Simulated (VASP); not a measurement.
# Pt in VASP: single point with PBE

Aim: the single point of Pt with PBE.

Everything below comes from runs of VASP 6.6.1. Logs are shortened: lines on timing, memory, paths and dates and some standing lists are left out, and cuts for length are marked.

## 1. The cell of the first run

The cell holds a slab with vacuum, 12 atoms: a = 4.811 Å, b = 4.811 Å, c = 36.701 Å, α = 90.00°, β = 90.00°, γ = 120.00°.

## 2. Single point, PBE

Contents of INCAR:

```
ALGO = Normal ; DIPOL = 0.5 0.5 0.735
EDIFF = 1E-6 ; ENCUT = 400
GGA = PE ; GGA_COMPAT = False
IDIPOL = 3 ; ISIF = 2
ISMEAR = 1 ; LASPH = True
LCHARG = True ; LDIPOL = True
LELF = True ; LREAL = False
LVACPOTAV = True ; LVHAR = True
LWAVE = False ; NBANDS = 72
NELM = 120 ; NELMDL = -8
PREC = Accurate ; SIGMA = 0.1
```

Contents of KPOINTS:

```
k-points
0
Gamma
  9 9 1
```

Contents of POSCAR:

```
Pt
1.0
    4.8111003647      0.0000000000      0.0000000000
   -2.4055501824      4.1665351360      0.0000000000
    0.0000000000      0.0000000000     36.7011725170
Pt
12
Direct
    0.6666666667      0.3333333333      0.6452214787
    0.3333333333      0.6666666667      0.6324935861
    0.0000000000      1.0000000000      0.6307311822
    0.6667078030      0.9917190074      0.7036440139
    0.3250112044      0.3332921970      0.7036440139
    0.0082809926      0.6749887956      0.7036440139
    0.6686191629      0.6655137151      0.7673919441
    0.3344862849      1.0031054478      0.7673919441
   -0.0031054478      0.3313808371      0.7673919441
    0.6666666667      0.3333333333      0.8318423035
    0.3333333333      0.6666666667      0.8308418117
    0.0000000000      1.0000000000      0.8315627398
```

Potentials or basis: VASP PAW PBE potentials, release 64 (Pt).

Started as:

```bash
$ cat potpaw_PBE.64/Pt/POTCAR > POTCAR
$ mpirun -np 1 vasp_std > vasp.out
```

OUTCAR:

```text
EDIFF = 1E-6
   ENCUT = 400
   GGA = PE
   ISIF = 2
   ISMEAR = 1
   LASPH = True
   LREAL = False
   NELM = 120
   NELMDL = -8
   PREC = Accurate

 ion  position               nearest neighbor table
   1  0.667  0.333  0.645-   4 2.70   6 2.70   5 2.70   2 2.82   2 2.82   2 2.82   3 2.83   3 2.83
                             3 2.83
   2  0.333  0.667  0.632-   3 2.78   3 2.78   3 2.78   1 2.82   1 2.82   1 2.82   6 3.05   4 3.05
                             5 3.05
   3  0.000  0.000  0.631-   2 2.78   2 2.78   2 2.78   1 2.83   1 2.83   1 2.83   5 3.11   4 3.11
                             6 3.11
   4  0.667  0.992  0.704-   1 2.70   5 2.74   6 2.74   6 2.74   5 2.74   7 2.82   9 2.84   6 2.85
                             5 2.85   8 2.85   2 3.05   3 3.11
   5  0.325  0.333  0.704-   1 2.70   4 2.74   6 2.74   4 2.74   6 2.74   9 2.82   8 2.84   6 2.85
                             4 2.85   7 2.85   2 3.05   3 3.11
   6  0.008  0.675  0.704-   1 2.70   5 2.74   4 2.74   4 2.74   5 2.74   8 2.82   7 2.84   5 2.85
                             4 2.85   9 2.85   2 3.05   3 3.11
   7  0.669  0.666  0.767-   8 2.76   9 2.76   8 2.77   9 2.77   9 2.80   8 2.80   4 2.82  11 2.83
                             6 2.84  12 2.85   5 2.85  10 2.85
   8  0.334  0.003  0.767-   9 2.76   7 2.76   7 2.77   9 2.77   9 2.80   7 2.80   6 2.82  11 2.83
                             5 2.84  12 2.85   4 2.85  10 2.85
   9  0.997  0.331  0.767-   8 2.76   7 2.76   7 2.77   8 2.77   7 2.80   8 2.80   5 2.82  11 2.83
                             4 2.84  12 2.85   6 2.85  10 2.85
  10  0.667  0.333  0.832-  12 2.78  12 2.78  12 2.78  11 2.78  11 2.78  11 2.78   9 2.85   8 2.85
                             7 2.85
  11  0.333  0.667  0.831-  12 2.78  12 2.78  12 2.78  10 2.78  10 2.78  10 2.78   8 2.83   9 2.83
                             7 2.83
  12  0.000  0.000  0.832-  10 2.78  10 2.78  10 2.78  11 2.78  11 2.78  11 2.78   7 2.85   8 2.85
                             9 2.85

  LATTYP: Found a hexagonal cell.
 ALAT       =     4.8111003647
 C/A-ratio  =     7.6284362692

  Lattice vectors:

 A1 = (   4.8111003647,   0.0000000000,   0.0000000000)
 A2 = (  -2.4055501824,   4.1665351360,   0.0000000000)
 A3 = (   0.0000000000,   0.0000000000,  36.7011725170)

Analysis of symmetry for initial positions (statically):
=====================================================================
 Subroutine PRICEL returns:
 Original cell was already a primitive cell.

 Routine SETGRP: Setting up the symmetry group for a
 hexagonal supercell.

 Subroutine GETGRP returns: Found  3 space group operations
 (whereof  3 operations were pure point group operations)
 out of a pool of 24 trial point group operations.

The static configuration has the point symmetry C_3 .

Analysis of symmetry for dynamics (positions and initial velocities):
=====================================================================
 Subroutine PRICEL returns:
 Original cell was already a primitive cell.

 Routine SETGRP: Setting up the symmetry group for a
 hexagonal supercell.

 Subroutine GETGRP returns: Found  3 space group operations
 (whereof  3 operations were pure point group operations)
 out of a pool of 24 trial point group operations.

The dynamic configuration has the point symmetry C_3 .

 Subroutine INISYM returns: Found  3 space group operations
 (whereof  3 operations are pure point group operations),
 and found     1 'primitive' translations

----------------------------------------------------------------------------------------

                                     Primitive cell

  volume of cell :     735.6977

  direct lattice vectors                    reciprocal lattice vectors
     4.811100365  0.000000000  0.000000000     0.207852658  0.120003788  0.000000000
    -2.405550182  4.166535136  0.000000000     0.000000000  0.240007576  0.000000000
     0.000000000  0.000000000 36.701172517     0.000000000  0.000000000  0.027247086

  length of vectors
     4.811100365  4.811100365 36.701172517     0.240007576  0.240007576  0.027247086

  position of ions in fractional coordinates (direct lattice)
     0.666666667  0.333333333  0.645221479
     0.333333333  0.666666667  0.632493586
     0.000000000  0.000000000  0.630731182
     0.666707803  0.991719007  0.703644014
     0.325011204  0.333292197  0.703644014
     0.008280993  0.674988796  0.703644014
     0.668619163  0.665513715  0.767391944
     0.334486285  0.003105448  0.767391944
     0.996894552  0.331380837  0.767391944
     0.666666667  0.333333333  0.831842303
     0.333333333  0.666666667  0.830841812
[... 46 lines left out ...]
  0.111111 -0.000000  0.000000      6.000000
  0.222222  0.000000  0.000000      6.000000
  0.333333  0.000000  0.000000      6.000000
  0.444444  0.000000  0.000000      6.000000
  0.111111  0.111111  0.000000      6.000000
  0.222222  0.111111  0.000000      6.000000
 -0.222222  0.333333  0.000000      6.000000
  0.333333  0.111111  0.000000      6.000000
 -0.333333  0.444444  0.000000      6.000000
  0.444444  0.111111  0.000000      6.000000
  0.222222  0.222222  0.000000      6.000000
  0.333333  0.222222  0.000000      6.000000
 -0.333333 -0.444444  0.000000      6.000000
  0.333333  0.333333  0.000000      2.000000
   k-points           NKPTS =     15   k-points in BZ     NKDIM =     15   number of bands    NBANDS=     72
   number of dos      NEDOS =    301   number of ions     NIONS =     12
   total plane-waves  NPLWV = 245760
   dimension x,y,z NGX =    32 NGY =   32 NGZ =  240
   dimension x,y,z NGXF=    64 NGYF=   64 NGZF=  480
   ions per type =              12
   NGX,Y,Z   is equivalent  to a cutoff of  11.06, 11.06, 10.87 a.u.
   NGXF,Y,Z  is equivalent  to a cutoff of  22.11, 22.11, 21.74 a.u.
 SYSTEM =  unknown system
   PREC   = accura    normal or accurate (medium, high low for compatibility)
   ISTART =      0    job   : 0-new  1-cont  2-samecut
   ICHARG =      2    charge: 1-file 2-atom 10-const
   ISPIN  =      1    spin polarized calculation?
   LNONCOLLINEAR =      F non collinear calculations
   LSORBIT =      F    spin-orbit coupling
   LASPH  =      T    aspherical Exc in radial PAW
   ENCUT  =  400.0 eV  29.40 Ry    5.42 a.u.   7.85  7.85 59.85*2*pi/ulx,y,z
   NELM   =    120;   NELMIN=  2; NELMDL= -8     # of ELM steps
   EDIFF  = 0.1E-05   stopping-criterion for ELM
   LREAL  =      F    real-space projection
   EDIFFG = 0.1E-04   stopping-criterion for IOM
   NSW    =      0    number of steps for IOM
   IBRION =     -1    ionic relax: 0-MD 1-quasi-New 2-CG
   NFREE  =      0    steps in history (QN), initial steepest desc. (CG)
   ISIF   =      2    stress and relaxation
   ISYM   =      2    0-nonsym 1-usesym 2-fastsym
   POTIM  = 0.5000    time-step for ionic-motion
   TEBEG  =    0.0;   TEEND  =   0.0 temperature during run
   PSTRESS=    0.0 pullay stress
   NELECT =     120.0000    total number of electrons
   NUPDOWN=      -1.0000    fix difference up-down
   EMIN   =  10.00;   EMAX   =-10.00  energy-range for DOS
   EFERMI =   0.00;   METHOD = LEGACY
   ISMEAR =     1;   SIGMA  =   0.10  broadening in eV -4-tet -1-fermi 0-gaus
   EFERMI_NEDOS =   21; number of points for ismear=-14 and -15
   IALGO  =     38    algorithm
   IMIX   =      4    mixing-type and parameters
     AMIX     =   0.40;   BMIX     =  1.00
     AMIX_MAG =   1.60;   BMIX_MAG =  1.00
  volume/ion in A,a.u.               =      61.31       413.73
  Fermi-wavevector in a.u.,A,eV,Ry     =   0.894476  1.690315 10.885853  0.800088
  Thomas-Fermi vector in A             =   2.016686
   LORBIT       =      0    0 simple, 1 ext, 2 COOP (PROOUT), +10 PAW based schemes
   GGA     = PE    functional components
   LHFCALC =     F    Hartree Fock is set to
   AEXX    =    0.0000 exact exchange contribution
   IVDW    =     0    specifies the selected vdW correction
   LEPSILON=     F    determine dielectric tensor
   LRPA    =     F    only Hartree local field effects (RPA)
 non-spin polarized calculation
 Methfessel and Paxton  Order N= 1 SIGMA  =   0.10
  energy-cutoff  :      400.00
  volume of cell :      735.70
 maximum number of plane-waves:     13416
   NGX = 15   NGY = 15   NGZ =119

 dipolmoment           0.000000      0.000000      0.026052 electrons x Angstroem

 number of electron     120.0000011 magnetization

 dipolmoment           0.000000      0.000000     -0.013091 electrons x Angstroem

 Free energy of the ion-electron system (eV)
  ---------------------------------------------------
  ext. energy  EPLUGINS =         0.00000000
  ---------------------------------------------------
  free energy    TOTEN  =       -69.12706725 eV

  energy without entropy =      -69.12544860  energy(sigma->0) =      -69.12652770

 E-fermi :  -1.6564     XC(G=0):  -3.9177

 val. band max:       -1.6615427700   @ k =  -0.2222   0.3333   0.0000
 cond. band min:      -1.6561329518   @ k =   0.1111   0.1111   0.0000
 fundamental gap:      0.0054098182
 Fermi energy:        -1.6564040496

 k-point     1 :       0.0000    0.0000    0.0000
  band No.  band energies     occupation
      1     -10.8202      2.00000
      2      -9.5385      2.00000
      3      -8.5508      2.00000
      4      -8.2907      2.00000
      5      -6.6818      2.00000
      6      -6.6818      2.00000
[... 1114 lines left out ...]
     71       1.3913      0.00000
     72       1.3987      0.00000

------------------------ aborting loop because EDIFF is reached ----------------------------------------

  FORCE on cell =-STRESS in cart. coord.  units (eV):
  Direction    XX          YY          ZZ          XY          YZ          ZX
  --------------------------------------------------------------------------------------
  -------------------------------------------------------------------------------------
  Total      -13.4044257    -13.4044257     -5.0179099     -0.0000003      0.0000000     -0.0000000
  in kB      -29.1917003    -29.1917003    -10.9278327     -0.0000006      0.0000000     -0.0000000
  external PRESSURE =     -23.1037444 kB  Pullay stress =       0.0000000 kB

 VOLUME and BASIS-vectors are now :
 -----------------------------------------------------------------------------
  energy-cutoff  :      400.00
  volume of cell :      735.70
      direct lattice vectors                 reciprocal lattice vectors
     4.811100365  0.000000000  0.000000000     0.207852658  0.120003788  0.000000000
    -2.405550182  4.166535136  0.000000000     0.000000000  0.240007576  0.000000000
     0.000000000  0.000000000 36.701172517     0.000000000  0.000000000  0.027247086

 POSITION                                       TOTAL-FORCE (eV/Angst)
 -----------------------------------------------------------------------------------
      2.40555      1.38885     23.68038         0.000000      0.000000     -1.165362
     -0.00000      2.77769     23.21326         0.000000      0.000000      0.968245
      0.00000      0.00000     23.14857         0.000000      0.000000      1.191103
      0.82197      4.13203     25.82456         0.040071     -0.031270     -0.204000
      0.76191      1.38867     25.82456        -0.047117     -0.019068     -0.204000
     -1.58388      2.81236     25.82456         0.007045      0.050338     -0.204000
      1.61587      2.77289     28.16418        -0.110566      0.051188     -0.021612
      1.60178      0.01294     28.16418         0.010953     -0.121347     -0.021612
      3.99901      1.38071     28.16418         0.099613      0.070159     -0.021612
      2.40555      1.38885     30.52959         0.000000     -0.000000     -0.158184
     -0.00000      2.77769     30.49287         0.000000      0.000000     -0.036191
      0.00000      0.00000     30.51933        -0.000000      0.000000     -0.122776
 -----------------------------------------------------------------------------------
    total drift:                                0.000002     -0.000001     -0.000801

  FREE ENERGIE OF THE ION-ELECTRON SYSTEM (eV)
  ---------------------------------------------------
  free  energy   TOTEN  =       -69.1270672530 eV

  energy  without entropy=      -69.1254486034  energy(sigma->0) =      -69.12652770

 vacuum level on the upper side and lower side of the slab         4.075         4.193
```

Wall time 51 min (1 thread of Intel Xeon 8259CL, shared host); peak memory 0.7 GiB.

What came out:

```yaml
Free_energy: -69.1271 eV
Largest_force: 1.191 eV/Å
Band_gap_on_the_k_mesh: zero (bands 60 and 61 overlap by 0.36 eV)
```

Forces on the atoms (eV/Å):
```
Pt   0.000  0.000 -1.165
Pt   0.000  0.000  0.968
Pt   0.000  0.000  1.191
Pt   0.040 -0.031 -0.204
Pt  -0.047 -0.019 -0.204
Pt   0.007  0.050 -0.204
Pt  -0.111  0.051 -0.022
Pt   0.011 -0.121 -0.022
Pt   0.100  0.070 -0.022
Pt   0.000  0.000 -0.158
Pt   0.000  0.000 -0.036
Pt   0.000  0.000 -0.123
```

Caveat: spin-orbit coupling is left out, which moves the levels of the heavy elements.
